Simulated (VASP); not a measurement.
ScAl:

```
Sc Al
1.0
     0.00000    2.39814    2.39814
     2.39814    0.00000    2.39814
     2.39814    2.39814    0.00000
Sc Al
1 1
Direct
  0.50000 0.50000 0.50000
  0.00000 0.00000 0.00000
```

The cell was generated, and may not be a known phase.

```yaml
Program: VASP 6.6.1
Task: relaxation of cell and atoms
Functional: PBE
Potentials_or_basis: VASP PAW PBE potentials, release 64 (Sc_sv, Al)
Cutoff: 600 eV
k_mesh: 6 × 6 × 6
Occupations: gaussian, width 0.1 eV
Spin: no spin polarisation
```

At the start: pressure 65.7 GPa; volume 13.79 Å³/atom.

Task: How do energy, volume and symmetry change on relaxing?

Result: Over 4 steps the energy falls by 1254.1 meV/atom and the volume is 22.76 Å³/atom (+65.0 %); space group Fm-3m (No. 225, to 0.1 Å) before and after.

The path:
| step | energy change (eV) | largest force (eV/Å) | pressure (GPa) | volume (Å³) |
| --- | --- | --- | --- | --- |
| 1 | 0.0000 | 0.0000 | 65.67 | 27.58 |
| 2 | -2.1678 | 0.0000 | -7.95 | 56.87 |
| 3 | -2.5074 | 0.0000 | 0.63 | 44.87 |
| 4 | -2.5083 | 0.0000 | -0.16 | 45.52 |

Final structure:
```cif
data_structure
_symmetry_space_group_name_H-M 'P 1'
_symmetry_Int_Tables_number 1
_cell_length_a 4.0078
_cell_length_b 4.0078
_cell_length_c 4.0078
_cell_angle_alpha 60.000
_cell_angle_beta 60.000
_cell_angle_gamma 60.000
_cell_volume 45.52
loop_
_atom_site_label
_atom_site_type_symbol
_atom_site_fract_x
_atom_site_fract_y
_atom_site_fract_z
_atom_site_occupancy
Sc1 Sc 0.50000 0.50000 0.50000 1
Al1 Al 0.00000 0.00000 0.00000 1
```

Caveat: the k points lie up to 0.32 Å⁻¹ apart in the final cell, too coarse for converged energies and pressures of a metal; the volume moved by over 15 % at a fixed basis, so the end points are rough.

Run time: a run of the PBE cell relaxation behind this (2 atoms in its input) took 30 s (wall time) on one MPI rank of Intel Xeon Platinum 8488C (Sapphire Rapids). Launch command: `mpirun -np 1 vasp_std > vasp.out`. The host was shared with other jobs.
